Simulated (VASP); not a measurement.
Input of a VASP 6.6.1 run:

INCAR

```
SYSTEM = SiO2
ALGO = Normal
EDIFF = 1E-6
ENCUT = 600
GGA = PE
GGA_COMPAT = .FALSE.
ISIF = 2
ISMEAR = 0
IVDW = 12
LASPH = .TRUE.
LCHARG = .FALSE.
LREAL = .FALSE.
LWAVE = .FALSE.
NBANDS = 25
NELM = 120
PREC = Accurate
SIGMA = 0.02
```

The input KPOINTS:

```
k-points
0
G
  6 6 8
  0 0 0
```

The input POSCAR:

```
SiO2
1.0
    4.2041374200      0.0000000000      0.0000000000
    0.0000000000      4.2041374200      0.0000000000
    0.0000000000      0.0000000000      2.6817999007
Si O
2 4
Direct
    0.0000000000      0.0000000000      0.0000000000
    0.5000000000      0.5000000000      0.5000000000
    0.3061399300      0.3061399300      0.0000000000
    0.6938600700      0.6938600700      0.0000000000
    0.1938600700      0.8061399300      0.5000000000
    0.8061399300      0.1938600700      0.5000000000
```

Potentials or basis: VASP PAW PBE potentials, release 64 (Si, O).

Run with:

```console
$ cat potpaw_PBE.64/Si/POTCAR potpaw_PBE.64/O/POTCAR > POTCAR
$ mpirun -np 1 vasp_std > vasp.out
```

(1) Predict the dispersion energy per atom.

(2) What does it give for the largest force?

Answers

(1) -0.236 eV.

(2) 0.017 eV/Å.

Run time: the PBE+D3(BJ) single point behind this (6 atoms in its input) needed 32 s on one MPI rank of Intel Xeon 8481C. The host was shared with other jobs.
